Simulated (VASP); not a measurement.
Set up this calculation in VASP 6.6.1, as the native input.

- Task: electric field gradients
- Functional: r2SCAN
- Potentials or basis: VASP PAW PBE potentials, release 64 (Nb_sv, H)
- Cutoff: 520 eV
- k mesh: 10 × 10 × 10
- Occupations: fermi-dirac, width 0.05 eV
- Spin: no spin polarisation
- Dipole correction: no
- Further INCAR settings: ALGO = Normal; EDIFF = 1e-08; NBANDS = 14

The system is NbH2.

```
CELL_PARAMETERS angstrom
0.00000 2.28456 2.28456
2.28456 0.00000 2.28456
2.28456 2.28456 0.00000
ATOMIC_POSITIONS crystal
Nb 0.98125 0.00625 0.00625
H 0.26875 0.24375 0.24375
H 0.75000 0.75000 0.75000
```

This cell differs from its parent crystal: shortest bond scaled by 0.95.

These files were run (other wordings do the same):

POSCAR

```
NbH2
1.0
    0.0000000000      2.2845582332      2.2845582332
    2.2845582332      0.0000000000      2.2845582332
    2.2845582332      2.2845582332      0.0000000000
Nb H
1 2
Direct
   -0.0187500000      0.0062500000      0.0062500000
    0.2687500000      0.2437500000      0.2437500000
    0.7500000000      0.7500000000      0.7500000000
```

INCAR.step1

```
SYSTEM = NbH2
  ALGO = Normal
  EDIFF = 1E-4
  ENCUT = 520
  GGA = PE
  ISMEAR = -1
  LASPH = .True.
  LCHARG = .False.
  LREAL = .False.
  LWAVE = .True.
  NBANDS = 14
  NELM = 100
  PREC = Accurate
  SIGMA = 0.05
```

INCAR.step2

```
SYSTEM = NbH2
  ALGO = Normal
  EDIFF = 1E-8
  ENCUT = 520
  ISIF = 2
  ISMEAR = -1
  ISTART = 1
  LASPH = .True.
  LCHARG = .False.
  LEFG = .True.
  LMIXTAU = .True.
  LREAL = .False.
  LWAVE = .False.
  METAGGA = R2SCAN
  NBANDS = 14
  NELM = 100
  PREC = Accurate
  SIGMA = 0.05
```

KPOINTS

```
k-points
0
Gamma
  10 10 10
  0 0 0
```

Potentials or basis: VASP PAW PBE potentials, release 64 (Nb_sv, H).

Run with:

```console
$ cat potpaw_PBE.64/Nb_sv/POTCAR potpaw_PBE.64/H/POTCAR > POTCAR
$ cp INCAR.step1 INCAR
$ mpirun -np 1 vasp_std > vasp.out
$ cp INCAR.step2 INCAR
$ mpirun -np 1 vasp_std > vasp.out
```

It gave:

The pressure is -2.5 GPa and the largest force is 0.655 eV/Å. The band gap on the k mesh is zero (an odd number of electrons rules out a gap without spin polarisation) and the largest electric field gradient by atom is Nb -11.8; H +3.3, -1.3 V/Å².

Caveat: the cell differs from its parent crystal (shortest bond scaled by 0.95); without QUAD_EFG the Cq values of the log hold for a quadrupole moment of 1 mb, not for the nuclei; the PAW data sets were made with another functional, which shifts forces and pressure a little.

It took 100 s on 1 thread of AMD EPYC 9R45 96-Core Processor (Zen 5), with other jobs on the host, peak memory 0.14 GiB.
